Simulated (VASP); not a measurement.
# BN (P6_3/mmc) in VASP: notebook, part 2 of 2

VASP 6.6.1.

## (4) Single point, PBE+D3(BJ)

Contents of INCAR:

```
SYSTEM = BN
PREC = Accurate
ENCUT = 600
EDIFF = 1E-6
ISMEAR = 0
SIGMA = 0.02
LREAL = .FALSE.
LASPH = .TRUE.
NELM = 120
ALGO = Normal
ISIF = 2
LWAVE = .FALSE.
LCHARG = .FALSE.
GGA = PE
IVDW = 12
NBANDS = 16
GGA_COMPAT = .FALSE.
```

Contents of KPOINTS:

```
regular mesh
0
G
  6 6 1
  0 0 0
```

Contents of POSCAR:

```
BN
1.0
    2.4982400000      0.0000000000      0.0000000000
   -1.2491200000      2.1635393048      0.0000000000
    0.0000000000      0.0000000000      6.6357000000
B N
2 2
Direct
    0.3333333333      0.6666666667      0.2500000000
    0.6666666667      0.3333333333      0.7500000000
    0.3333333333      0.6666666667      0.7500000000
    0.6666666667      0.3333333333      0.2500000000
```

Potentials or basis: VASP PAW PBE potentials, release 64 (B, N).

On the command line:

```
$ cat potpaw_PBE.64/B/POTCAR potpaw_PBE.64/N/POTCAR > POTCAR
$ mpirun -np 1 vasp_std > vasp.out
```

OUTCAR:

```text
SYSTEM = BN
   PREC = Accurate
   ENCUT = 600
   EDIFF = 1E-6
   ISMEAR = 0
   LREAL = .FALSE.
   LASPH = .TRUE.
   NELM = 120
   ISIF = 2
   GGA = PE
   IVDW = 12
 IVDW          = 12

 ion  position               nearest neighbor table
   1  0.333  0.667  0.250-   4 1.44   4 1.44   4 1.44
   2  0.667  0.333  0.750-   3 1.44   3 1.44   3 1.44
   3  0.333  0.667  0.750-   2 1.44   2 1.44   2 1.44
   4  0.667  0.333  0.250-   1 1.44   1 1.44   1 1.44

  LATTYP: Found a hexagonal cell.
 ALAT       =     2.4982400000
 C/A-ratio  =     2.6561499296

  Lattice vectors:

 A1 = (   2.4982400000,   0.0000000000,   0.0000000000)
 A2 = (  -1.2491200000,   2.1635393048,   0.0000000000)
 A3 = (   0.0000000000,   0.0000000000,   6.6357000000)

Analysis of symmetry for initial positions (statically):
=====================================================================
 Subroutine PRICEL returns:
 Original cell was already a primitive cell.

 Routine SETGRP: Setting up the symmetry group for a
 hexagonal supercell.

 Subroutine GETGRP returns: Found 24 space group operations
 (whereof 12 operations were pure point group operations)
 out of a pool of 24 trial point group operations.

The static configuration has the point symmetry D_3d.
 The point group associated with its full space group is D_6h.

Analysis of symmetry for dynamics (positions and initial velocities):
=====================================================================
 Subroutine PRICEL returns:
 Original cell was already a primitive cell.

 Routine SETGRP: Setting up the symmetry group for a
 hexagonal supercell.

 Subroutine GETGRP returns: Found 24 space group operations
 (whereof 12 operations were pure point group operations)
 out of a pool of 24 trial point group operations.

The dynamic configuration has the point symmetry D_3d.
 The point group associated with its full space group is D_6h.

 Subroutine INISYM returns: Found 24 space group operations
 (whereof 12 operations are pure point group operations),
 and found     1 'primitive' translations

----------------------------------------------------------------------------------------

                                     Primitive cell

  volume of cell :      35.8662

  direct lattice vectors                    reciprocal lattice vectors
     2.498240000  0.000000000  0.000000000     0.400281798  0.231102804  0.000000000
    -1.249120000  2.163539305  0.000000000     0.000000000  0.462205608  0.000000000
     0.000000000  0.000000000  6.635700000     0.000000000  0.000000000  0.150700002

  length of vectors
     2.498240000  2.498240000  6.635700000     0.462205608  0.462205608  0.150700002

  position of ions in fractional coordinates (direct lattice)
     0.333333333  0.666666667  0.250000000
     0.666666667  0.333333333  0.750000000
     0.333333333  0.666666667  0.750000000
     0.666666667  0.333333333  0.250000000

  ion indices of the primitive-cell ions
   primitive index   ion index
                 1           1
                 2           2
                 3           3
                 4           4

----------------------------------------------------------------------------------------

 KPOINTS: regular mesh

Automatic generation of k-mesh.
[... 23 lines left out ...]
  0.000000  0.000000  0.000000      1.000000
  0.166667  0.000000  0.000000      6.000000
  0.333333  0.000000  0.000000      6.000000
  0.500000  0.000000  0.000000      3.000000
  0.166667  0.166667  0.000000      6.000000
  0.333333  0.166667  0.000000     12.000000
  0.333333  0.333333  0.000000      2.000000
   k-points           NKPTS =      7   k-points in BZ     NKDIM =      7   number of bands    NBANDS=     16
   number of dos      NEDOS =    301   number of ions     NIONS =      4
   total plane-waves  NPLWV =  21600
   dimension x,y,z NGX =    20 NGY =   20 NGZ =   54
   dimension x,y,z NGXF=    40 NGYF=   40 NGZF=  108
   ions per type =               2   2
   NGX,Y,Z   is equivalent  to a cutoff of  13.31, 13.31, 13.53 a.u.
   NGXF,Y,Z  is equivalent  to a cutoff of  26.62, 26.62, 27.06 a.u.
 SYSTEM =  BN
   PREC   = accura    normal or accurate (medium, high low for compatibility)
   ISTART =      0    job   : 0-new  1-cont  2-samecut
   ICHARG =      2    charge: 1-file 2-atom 10-const
   ISPIN  =      1    spin polarized calculation?
   LNONCOLLINEAR =      F non collinear calculations
   LSORBIT =      F    spin-orbit coupling
   LASPH  =      T    aspherical Exc in radial PAW
   ENCUT  =  600.0 eV  44.10 Ry    6.64 a.u.   4.99  4.99 13.25*2*pi/ulx,y,z
   NELM   =    120;   NELMIN=  2; NELMDL= -5     # of ELM steps
   EDIFF  = 0.1E-05   stopping-criterion for ELM
   LREAL  =      F    real-space projection
   EDIFFG = 0.1E-04   stopping-criterion for IOM
   NSW    =      0    number of steps for IOM
   IBRION =     -1    ionic relax: 0-MD 1-quasi-New 2-CG
   NFREE  =      0    steps in history (QN), initial steepest desc. (CG)
   ISIF   =      2    stress and relaxation
   ISYM   =      2    0-nonsym 1-usesym 2-fastsym
   POTIM  = 0.5000    time-step for ionic-motion
   TEBEG  =    0.0;   TEEND  =   0.0 temperature during run
   PSTRESS=    0.0 pullay stress
   NELECT =      16.0000    total number of electrons
   NUPDOWN=      -1.0000    fix difference up-down
   EMIN   =  10.00;   EMAX   =-10.00  energy-range for DOS
   EFERMI =   0.00;   METHOD = LEGACY
   ISMEAR =     0;   SIGMA  =   0.02  broadening in eV -4-tet -1-fermi 0-gaus
   EFERMI_NEDOS =   21; number of points for ismear=-14 and -15
   IALGO  =     38    algorithm
   IMIX   =      4    mixing-type and parameters
     AMIX     =   0.40;   BMIX     =  1.00
     AMIX_MAG =   1.60;   BMIX_MAG =  1.00
  volume/ion in A,a.u.               =       8.97        60.51
  Fermi-wavevector in a.u.,A,eV,Ry     =   1.250891  2.363842 21.289433  1.564729
  Thomas-Fermi vector in A             =   2.384864
   LORBIT       =      0    0 simple, 1 ext, 2 COOP (PROOUT), +10 PAW based schemes
   GGA     = PE    functional components
   LHFCALC =     F    Hartree Fock is set to
   AEXX    =    0.0000 exact exchange contribution
   IVDW    =    12    specifies the selected vdW correction
   LEPSILON=     F    determine dielectric tensor
   LRPA    =     F    only Hartree local field effects (RPA)
 non-spin polarized calculation
 Gauss-broadening in eV      SIGMA  =   0.02
  energy-cutoff  :      600.00
  volume of cell :       35.87
 maximum number of plane-waves:      1206
 NGX is ok and might be reduce to    20

 number of electron      15.9999998 magnetization

 Free energy of the ion-electron system (eV)
  ---------------------------------------------------
  ext. energy  EPLUGINS =         0.00000000
  ---------------------------------------------------
  free energy    TOTEN  =       -35.05637193 eV

  energy without entropy =      -35.05637193  energy(sigma->0) =      -35.05637193

 E-fermi :   2.4547     XC(G=0): -10.0621

 val. band max:        2.2713309991   @ k =   0.3333   0.3333   0.0000
 cond. band min:       6.6132272696   @ k =   0.5000   0.0000   0.0000
 fundamental gap:      4.3418962705
 Fermi energy:         2.4547078842

 k-point     1 :       0.0000    0.0000    0.0000
  band No.  band energies     occupation
      1     -15.4917      2.00000
      2     -15.1958      2.00000
      3      -3.9135      2.00000
      4      -1.7831      2.00000
      5       1.0345      2.00000
      6       1.0345      2.00000
[... 110 lines left out ...]
      3      -5.6634      2.00000
      4      -5.5025      2.00000
      5      -4.8051      2.00000
      6      -4.8051      2.00000
[... 8 lines left out ...]
     15      19.0112      0.00000
     16      20.3286      0.00000

------------------------ aborting loop because EDIFF is reached ----------------------------------------

 Edisp (eV)   -0.56768

 E8    (eV) :    -0.1663

  FORCE on cell =-STRESS in cart. coord.  units (eV):
  Direction    XX          YY          ZZ          XY          YZ          ZX
  --------------------------------------------------------------------------------------
  -------------------------------------------------------------------------------------
  Total       0.77305     0.77305     0.53508     0.00000     0.00000     0.00000
  in kB      34.53288    34.53288    23.90251     0.00000     0.00000     0.00000
  external pressure =       30.99 kB  Pullay stress =        0.00 kB

 VOLUME and BASIS-vectors are now :
 -----------------------------------------------------------------------------
  energy-cutoff  :      600.00
  volume of cell :       35.87
      direct lattice vectors                 reciprocal lattice vectors
     2.498240000  0.000000000  0.000000000     0.400281798  0.231102804  0.000000000
    -1.249120000  2.163539305  0.000000000     0.000000000  0.462205608  0.000000000
     0.000000000  0.000000000  6.635700000     0.000000000  0.000000000  0.150700002

 POSITION                                       TOTAL-FORCE (eV/Angst)
 -----------------------------------------------------------------------------------
     -0.00000      1.44236      1.65892         0.000000      0.000000      0.000000
      1.24912      0.72118      4.97677        -0.000000     -0.000000      0.000000
     -0.00000      1.44236      4.97677         0.000000      0.000000      0.000000
      1.24912      0.72118      1.65892        -0.000000     -0.000000      0.000000
 -----------------------------------------------------------------------------------
    total drift:                                0.000000     -0.000000      0.000000

  FREE ENERGIE OF THE ION-ELECTRON SYSTEM (eV)
  ---------------------------------------------------
  free  energy   TOTEN  =       -35.6240511905 eV

  energy  without entropy=      -35.6240511905  energy(sigma->0) =      -35.62405119
```

OSZICAR:

```text
N       E                     dE             d eps       ncg     rms          rms(c)
DAV:   1     0.562387326768E+02    0.56239E+02   -0.85399E+03   224   0.104E+03
DAV:   2    -0.353267066529E+02   -0.91565E+02   -0.77381E+02   296   0.242E+02
DAV:   3    -0.387018204035E+02   -0.33751E+01   -0.33564E+01   288   0.469E+01
DAV:   4    -0.387227572168E+02   -0.20937E-01   -0.20935E-01   280   0.396E+00
DAV:   5    -0.387229545898E+02   -0.19737E-03   -0.19736E-03   280   0.377E-01    0.113E+01
DAV:   6    -0.354300928881E+02    0.32929E+01   -0.52370E+00   280   0.186E+01    0.506E+00
DAV:   7    -0.351347468854E+02    0.29535E+00   -0.60397E-01   264   0.576E+00    0.315E+00
DAV:   8    -0.350588532144E+02    0.75894E-01   -0.23392E-01   280   0.324E+00    0.444E-01
DAV:   9    -0.350551501023E+02    0.37031E-02   -0.13970E-02   272   0.101E+00    0.205E-01
DAV:  10    -0.350562564220E+02   -0.11063E-02   -0.12988E-03   248   0.283E-01    0.348E-02
DAV:  11    -0.350563640100E+02   -0.10759E-03   -0.12759E-04   288   0.912E-02    0.304E-02
DAV:  12    -0.350563718111E+02   -0.78011E-05   -0.32003E-05   248   0.425E-02    0.275E-03
DAV:  13    -0.350563719343E+02   -0.12315E-06   -0.97731E-07   264   0.815E-03
   1 F= -.35624051E+02 E0= -.35624051E+02  d E =-.387322E-39
```

Wall time 11 s (1 thread of Intel Xeon 8481C, shared host); peak memory 0.15 GiB.

What came out:

* Free energy: -35.6241 eV
* Pressure: 3.1 GPa
* Band gap on the k mesh: 4.34 eV (least direct gap 4.70 eV)
* Dispersion energy per atom: -0.142 eV

Stress tensor (GPa, compression positive):
```
3.45 0.00 0.00
0.00 3.45 0.00
0.00 0.00 2.39
```

Caveat: the k points lie up to 0.95 Å⁻¹ apart.

## (5) Summary

```tsv
k mesh	gap on the mesh (eV)	pressure (GPa)
9 × 9 × 4	4.41	2.3
6 × 6 × 2	4.29	2.3
6 × 6 × 1	4.34	3.1
```

Alike in all rows: task single point; level PBE+D3(BJ); potentials or basis VASP PAW PBE potentials, release 64 (B, N); no spin polarisation; cell as given; cutoff (eV) 600; smearing gaussian 0.02 eV.

Caveats: some runs use coarse meshes.

Total energies depend on the potentials used, so only differences within one code and one set of settings carry meaning.
